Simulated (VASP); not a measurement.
# H23O8F8 (a cell with a defect) in VASP: single point with PBEsol

Aim: the single point of H23O8F8 (a cell with a defect) with PBEsol.

All numbers are computed with VASP 6.6.1; they aren't measurements. Logs are shortened: lines on timing, memory, paths and dates and some standing lists are left out, and cuts for length are marked.

## Step 1: The cell of the first run

The cell holds a defect, 39 atoms: a = 7.556 Å, b = 7.556 Å, c = 6.257 Å, α = 90.00°, β = 90.00°, γ = 112.21°.

## Step 2: Single point, PBEsol

File INCAR:

```
PREC     = Accurate       # precision mode
ENCUT    = 520            # plane-wave cutoff, eV
EDIFF    = 1E-6           # SCF threshold, eV
ISMEAR   = -1             # smearing method
SIGMA    = 0.05           # smearing width, eV
LREAL    = Auto         
LASPH    = T              # aspherical terms in the spheres
NELM     = 120            # most SCF steps
ALGO     = Normal         # electronic algorithm
ISIF     = 2              # what is computed and relaxed
LWAVE    = F              # write WAVECAR
LCHARG   = T              # write CHGCAR
GGA      = PS             # functional
LELF     = T              # ELF
LVHAR    = T            
NBANDS   = 88             # bands
NELECT   = 128.0        
GGA_COMPAT= F
```

File KPOINTS:

```
Automatic mesh
0
Gamma
  1 1 2
```

File POSCAR:

```
H23O8F8
1.0
   -6.2721000000     -4.2137200000      0.0000000000
    6.2721000000     -4.2137200000      0.0000000000
    0.0000000000      0.0000000000      6.2569500000
H O F
23 8 8
Direct
    0.0232082100      0.4413456759      0.1617081805
    0.2586603072      0.3635215179      0.7867091794
    0.0520737082      0.9870556122      0.2194359872
    0.7346798251      0.3426580142      0.6880029407
    0.9514496109      0.5692969029      0.7061587515
    0.8601083176      0.7844717684      0.1872637627
    0.9933706819      0.1021221368      0.7137662919
    0.1565653647      0.6378395791      0.2934656662
    0.1345059058      0.6695579617      0.0385810978
    0.0569416725      0.2568428220      0.5250001998
    1.0199482511      0.8161728011      0.3933705719
    0.7740718751      0.5055812580      0.9185625584
    0.5501407388      0.9190124086      0.2318701604
    0.7067591508      0.7788402720      0.7078049209
    0.5911129311      0.4786306684      0.2456628229
    0.3102323759      0.8342195573      0.7630714645
    0.2511819988     -0.0702255043      0.9648311078
    0.3615150939      0.2486820715      0.2173263331
    0.4914611044      0.5938032226      0.7535620390
    0.7508107096      0.1244016918      0.1727039532
    0.6520600644     -0.0584515665      0.0215120786
    0.5207323816      0.7195493647      0.5231622436
    0.5157560527      0.2774148272      0.4133643389
    0.0636720560      0.5909276801      0.1718568951
    0.1207152181      0.2015653321      0.6339030998
    0.9472382625      0.8793662579      0.3074341332
    0.8371921373      0.4652911791      0.8018763135
    0.5980957184      0.0179869829      0.1225357403
    0.5865788925      0.6693422413      0.6471683488
    0.4877911513      0.3465784793      0.3003699886
    0.2523235653      0.8089951745      0.8987605782
    0.9142054482      0.2589384722      0.2343314235
    0.3130866820      0.4764769340      0.8986167382
    0.6912846912      0.6038179735      0.1033890314
    0.0834986930      0.6926088794      0.5547271434
    0.4334152634      0.8155998587      0.4249674362
    0.7955546465      0.9485337125      0.8150456692
    0.2366783689      0.1347986158      0.0750685238
    0.6481153361      0.2205233015      0.5806183524
```

Potentials or basis: VASP PAW PBE potentials, release 64 (H, O, F).

Launch:

```sh
cat potpaw_PBE.64/H/POTCAR potpaw_PBE.64/O/POTCAR potpaw_PBE.64/F/POTCAR > POTCAR
mpirun -np 1 vasp_std > vasp.out
```

OUTCAR:

```text
PREC = Accurate
   ENCUT = 520
   EDIFF = 1E-6
   ISMEAR = -1
   LREAL = Auto
   LASPH = T
   NELM = 120
   ISIF = 2
   GGA = PS
   NELECT = 128.0

 ion  position               nearest neighbor table
   1  0.023  0.441  0.162-  24 1.06  32 1.39
   2  0.259  0.364  0.787-  33 1.06
   3  0.052  0.987  0.219-  26 1.05
   4  0.735  0.343  0.688-  39 1.13  27 1.19
   5  0.951  0.569  0.706-  27 1.10
   6  0.860  0.784  0.187-  26 1.08
   7  0.993  0.102  0.714-  25 1.09
   8  0.157  0.638  0.293-  24 1.00
   9  0.135  0.670  0.039-  24 1.05  31 1.40
  10  0.057  0.257  0.525-  25 1.01
  11  0.020  0.816  0.393-  26 1.01
  12  0.774  0.506  0.919-  27 0.98
  13  0.550  0.919  0.232-  28 0.98
  14  0.707  0.779  0.708-  29 1.04  37 1.38
  15  0.591  0.479  0.246-  30 1.06  34 1.31
  16  0.310  0.834  0.763-  31 0.94
  17  0.251  0.930  0.965-  31 1.00
  18  0.362  0.249  0.217-  30 1.09  38 1.34
  19  0.491  0.594  0.754-  29 0.99
  20  0.751  0.124  0.173-  28 1.17  32 1.33
  21  0.652  0.942  0.022-  28 1.04
  22  0.521  0.720  0.523-  29 1.07  36 1.30
  23  0.516  0.277  0.413-  30 0.95
  24  0.064  0.591  0.172-   8 1.00   9 1.05   1 1.06
  25  0.121  0.202  0.634-  10 1.01   7 1.09
  26  0.947  0.879  0.307-  11 1.01   3 1.05   6 1.08
  27  0.837  0.465  0.802-  12 0.98   5 1.10   4 1.19
  28  0.598  0.018  0.123-  13 0.98  21 1.04  20 1.17
  29  0.587  0.669  0.647-  19 0.99  14 1.04  22 1.07
  30  0.488  0.347  0.300-  23 0.95  15 1.06  18 1.09
  31  0.252  0.809  0.899-  16 0.94  17 1.00   9 1.40
  32  0.914  0.259  0.234-  20 1.33   1 1.39
  33  0.313  0.476  0.899-   2 1.06
  34  0.691  0.604  0.103-  15 1.31
  35  0.083  0.693  0.555-
  36  0.433  0.816  0.425-  22 1.30
  37  0.796  0.949  0.815-  14 1.38
  38  0.237  0.135  0.075-  18 1.34
  39  0.648  0.221  0.581-   4 1.13

  LATTYP: Found a base centered orthorhombic cell.
 ALAT       =     8.4274400000
 B/A-ratio  =     1.4884947267
 C/A-ratio  =     0.7424496644

  Lattice vectors:

 A1 = (  -6.2721000000,  -4.2137200000,   0.0000000000)
 A2 = (   6.2721000000,  -4.2137200000,   0.0000000000)
 A3 = (   0.0000000000,   0.0000000000,   6.2569500000)

Analysis of symmetry for initial positions (statically):
=====================================================================
 Subroutine PRICEL returns:
 Original cell was already a primitive cell.

 Routine SETGRP: Setting up the symmetry group for a
 base centered orthorhombic supercell.

 Subroutine GETGRP returns: Found  1 space group operations
 (whereof  1 operations were pure point group operations)
 out of a pool of  8 trial point group operations.

The static configuration has the point symmetry C_1 .

Analysis of symmetry for dynamics (positions and initial velocities):
=====================================================================
 Subroutine PRICEL returns:
 Original cell was already a primitive cell.

 Routine SETGRP: Setting up the symmetry group for a
 base centered orthorhombic supercell.

 Subroutine GETGRP returns: Found  1 space group operations
 (whereof  1 operations were pure point group operations)
 out of a pool of  8 trial point group operations.

The dynamic configuration has the point symmetry C_1 .

 Subroutine INISYM returns: Found  1 space group operations
 (whereof  1 operations are pure point group operations),
 and found     1 'primitive' translations

----------------------------------------------------------------------------------------

                                     Primitive cell

  volume of cell :     330.7283

  direct lattice vectors                    reciprocal lattice vectors
    -6.272100000 -4.213720000  0.000000000    -0.079718117 -0.118659996  0.000000000
     6.272100000 -4.213720000  0.000000000     0.079718117 -0.118659996  0.000000000
     0.000000000  0.000000000  6.256950000     0.000000000  0.000000000  0.159822278

  length of vectors
     7.556101816  7.556101816  6.256950000     0.142951645  0.142951645  0.159822278

  position of ions in fractional coordinates (direct lattice)
     0.023208210  0.441345676  0.161708180
     0.258660307  0.363521518  0.786709179
     0.052073708  0.987055612  0.219435987
     0.734679825  0.342658014  0.688002941
     0.951449611  0.569296903  0.706158751
     0.860108318  0.784471768  0.187263763
[... 31 lines left out ...]
     0.236678369  0.134798616  0.075068524
     0.648115336  0.220523302  0.580618352

  ion indices of the primitive-cell ions
   primitive index   ion index
                 1           1
                 2           2
                 3           3
                 4           4
                 5           5
                 6           6
[... 31 lines left out ...]
                38          38
                39          39

----------------------------------------------------------------------------------------

 KPOINTS: Automatic mesh

Automatic generation of k-mesh.
 Grid dimensions read from file:
 generate k-points for:    1    1    2

 Generating k-lattice:

  Cartesian coordinates                     Fractional coordinates (reciprocal lattice)
    -0.079718117 -0.118659996  0.000000000     1.000000000  0.000000000  0.000000000
     0.079718117 -0.118659996  0.000000000     0.000000000  1.000000000  0.000000000
     0.000000000  0.000000000  0.079911139     0.000000000  0.000000000  0.500000000

  Length of vectors
     0.142951645  0.142951645  0.079911139

  Shift w.r.t. Gamma in fractional coordinates (k-lattice)
     0.000000000  0.000000000  0.000000000

 Subroutine IBZKPT returns following result:
 ===========================================

 Found      2 irreducible k-points:

 Following reciprocal coordinates:
            Coordinates               Weight
  0.000000  0.000000  0.000000      1.000000
  0.000000  0.000000  0.500000      1.000000
   k-points           NKPTS =      2   k-points in BZ     NKDIM =      2   number of bands    NBANDS=     88
   number of dos      NEDOS =    301   number of ions     NIONS =     39
   total plane-waves  NPLWV = 150528
   dimension x,y,z NGX =    56 NGY =   56 NGZ =   48
   dimension x,y,z NGXF=   112 NGYF=  112 NGZF=   96
   ions per type =              23   8   8
   NGX,Y,Z   is equivalent  to a cutoff of  12.32, 12.32, 12.75 a.u.
   NGXF,Y,Z  is equivalent  to a cutoff of  24.64, 24.64, 25.51 a.u.
 SYSTEM =  unknown system
   PREC   = accura    normal or accurate (medium, high low for compatibility)
   ISTART =      0    job   : 0-new  1-cont  2-samecut
   ICHARG =      2    charge: 1-file 2-atom 10-const
   ISPIN  =      1    spin polarized calculation?
   LNONCOLLINEAR =      F non collinear calculations
   LSORBIT =      F    spin-orbit coupling
   LASPH  =      T    aspherical Exc in radial PAW
   ENCUT  =  520.0 eV  38.22 Ry    6.18 a.u.  14.05 14.05 11.63*2*pi/ulx,y,z
   NELM   =    120;   NELMIN=  2; NELMDL= -5     # of ELM steps
   EDIFF  = 0.1E-05   stopping-criterion for ELM
   LREAL  =      T    real-space projection
   EDIFFG = 0.1E-04   stopping-criterion for IOM
   NSW    =      0    number of steps for IOM
   IBRION =     -1    ionic relax: 0-MD 1-quasi-New 2-CG
   NFREE  =      0    steps in history (QN), initial steepest desc. (CG)
   ISIF   =      2    stress and relaxation
   ISYM   =      2    0-nonsym 1-usesym 2-fastsym
   POTIM  = 0.5000    time-step for ionic-motion
   TEBEG  =    0.0;   TEEND  =   0.0 temperature during run
   PSTRESS=    0.0 pullay stress
   NELECT =     128.0000    total number of electrons
   NUPDOWN=      -1.0000    fix difference up-down
   EMIN   =  10.00;   EMAX   =-10.00  energy-range for DOS
   EFERMI =   0.00;   METHOD = LEGACY
   ISMEAR =    -1;   SIGMA  =   0.05  broadening in eV -4-tet -1-fermi 0-gaus
   EFERMI_NEDOS =   21; number of points for ismear=-14 and -15
   IALGO  =     38    algorithm
   IMIX   =      4    mixing-type and parameters
     AMIX     =   0.40;   BMIX     =  1.00
     AMIX_MAG =   1.60;   BMIX_MAG =  1.00
  volume/ion in A,a.u.               =       8.48        57.23
  Fermi-wavevector in a.u.,A,eV,Ry     =   1.193038  2.254515 19.365721  1.423340
  Thomas-Fermi vector in A             =   2.329062
   LORBIT       =      0    0 simple, 1 ext, 2 COOP (PROOUT), +10 PAW based schemes
   GGA     = PS    functional components
   LHFCALC =     F    Hartree Fock is set to
   AEXX    =    0.0000 exact exchange contribution
   IVDW    =     0    specifies the selected vdW correction
   LEPSILON=     F    determine dielectric tensor
   LRPA    =     F    only Hartree local field effects (RPA)
 non-spin polarized calculation
  energy-cutoff  :      520.00
  volume of cell :      330.73
 maximum number of plane-waves:      8899
   NGX = 29   NGY = 29   NGZ = 23

 number of electron     127.9999994 magnetization

 Free energy of the ion-electron system (eV)
  ---------------------------------------------------
  ext. energy  EPLUGINS =         0.00000000
  ---------------------------------------------------
  free energy    TOTEN  =      -182.95966952 eV

  energy without entropy =     -182.95966952  energy(sigma->0) =     -182.95966952

 E-fermi :  -1.8168     XC(G=0):  -8.1042

 val. band max:       -3.0881773164   @ k =   0.0000   0.0000   0.5000
 cond. band min:       2.2843032315   @ k =   0.0000   0.0000   0.0000
 fundamental gap:      5.3724805479
 Fermi energy:        -1.8168121250

 k-point     1 :       0.0000    0.0000    0.0000
  band No.  band energies     occupation
      1     -25.0859      2.00000
      2     -24.1641      2.00000
      3     -23.8350      2.00000
      4     -23.5614      2.00000
      5     -23.4907      2.00000
      6     -23.2698      2.00000
[... 68 lines left out ...]
     75       7.1612      0.00000
     76       7.5178      0.00000

 k-point     2 :       0.0000    0.0000    0.5000
  band No.  band energies     occupation
      1     -25.0842      2.00000
      2     -24.1404      2.00000
      3     -23.8266      2.00000
      4     -23.5597      2.00000
      5     -23.4372      2.00000
      6     -23.2861      2.00000
[... 68 lines left out ...]
     75       6.8629      0.00000
     76       7.2495      0.00000
 [bands above 76 left out]

------------------------ aborting loop because EDIFF is reached ----------------------------------------

  FORCE on cell =-STRESS in cart. coord.  units (eV):
  Direction    XX          YY          ZZ          XY          YZ          ZX
  --------------------------------------------------------------------------------------
  -------------------------------------------------------------------------------------
  Total        5.4920503     -4.3304507      5.5173632     -2.2175177      1.0326646     -2.7764843
  in kB       26.6056433    -20.9783996     26.7282687    -10.7425243      5.0026320    -13.4503775
  external PRESSURE =      10.7851708 kB  Pullay stress =       0.0000000 kB

 VOLUME and BASIS-vectors are now :
 -----------------------------------------------------------------------------
  energy-cutoff  :      520.00
  volume of cell :      330.73
      direct lattice vectors                 reciprocal lattice vectors
    -6.272100000 -4.213720000  0.000000000    -0.079718117 -0.118659996  0.000000000
     6.272100000 -4.213720000  0.000000000     0.079718117 -0.118659996  0.000000000
     0.000000000  0.000000000  6.256950000     0.000000000  0.000000000  0.159822278

 POSITION                                       TOTAL-FORCE (eV/Angst)
 -----------------------------------------------------------------------------------
      2.62260     -1.95750      1.01180         0.420904      0.601548      0.281013
      0.65770     -2.62170      4.92240         0.802866      0.314414      0.876406
      5.86430     -4.37860      1.37300         0.235989      0.046680      0.247572
     -2.45880     -4.53960      4.30480        -0.176082      0.215608     -0.024212
     -2.39690     -6.40800      4.41840         0.586171      0.698971      0.502733
     -0.47440     -6.92980      1.17170        -0.241802      0.175035      1.192705
[... 31 lines left out ...]
     -0.63900     -1.56530      0.46970        -0.312386      1.035760      0.971237
     -2.68190     -3.66020      3.63290         0.308568      0.314212     -0.061365
 -----------------------------------------------------------------------------------
    total drift:                                0.004567     -0.008904      0.000327

  FREE ENERGIE OF THE ION-ELECTRON SYSTEM (eV)
  ---------------------------------------------------
  free  energy   TOTEN  =      -182.9596695236 eV

  energy  without entropy=     -182.9596695236  energy(sigma->0) =     -182.95966952
```

It took 3 min on 1 thread of Intel Xeon 8481C, shared host; peak memory 0.38 GiB.

What came out:

```
Free energy   : -182.9597 eV
Largest force : 3.743 eV/Å
```

Forces in eV/Å, atoms in the order of the input:
```
H    0.421  0.602  0.281
H    0.803  0.314  0.876
H    0.236  0.047  0.248
H   -0.176  0.216 -0.024
H    0.586  0.699  0.503
H   -0.242  0.175  1.193
H   -0.386 -1.709 -0.615
H    0.283  0.238  0.396
H   -0.540 -0.073 -0.621
H   -0.855 -0.072  0.557
H   -0.997  0.680  1.149
H    0.667 -0.455  0.348
H    0.488  1.302  2.364
H    0.878 -0.262  0.702
H   -0.220  0.538 -0.774
H   -0.261 -0.313 -2.029
H   -0.154 -0.402 -0.488
H   -0.018 -0.754 -0.944
H    0.198  0.210  0.682
H    0.862  0.138  0.347
H    1.065 -0.526 -0.808
H    1.074 -0.164  0.092
H   -1.981 -0.475  2.086
O   -0.633 -0.629  0.035
O    1.456  1.510  0.559
O    0.695 -0.654 -2.493
O   -1.090 -1.129 -1.212
O   -2.232 -2.422 -1.778
O   -1.455  0.269 -0.994
O    1.942  1.197 -0.996
O    1.186 -0.009  2.870
F   -0.408  0.674 -0.323
F   -0.888  0.782 -1.570
F    0.268 -1.202  0.168
F    0.543  0.621 -0.286
F   -0.533  0.225 -0.653
F   -0.580 -0.537  0.243
F   -0.312  1.036  0.971
F    0.309  0.314 -0.061
```

Caveat: the k points lie up to 0.90 Å⁻¹ apart, too coarse for converged energies, forces and pressures; the cell carries a net charge on a neutralising background, which shifts energy and pressure; the cell is charged against a uniform background, so pressure and absolute levels hang on convention; the atoms stand as in a frame of molecular dynamics; the PAW data sets were made with another functional, which shifts forces and pressure a little.
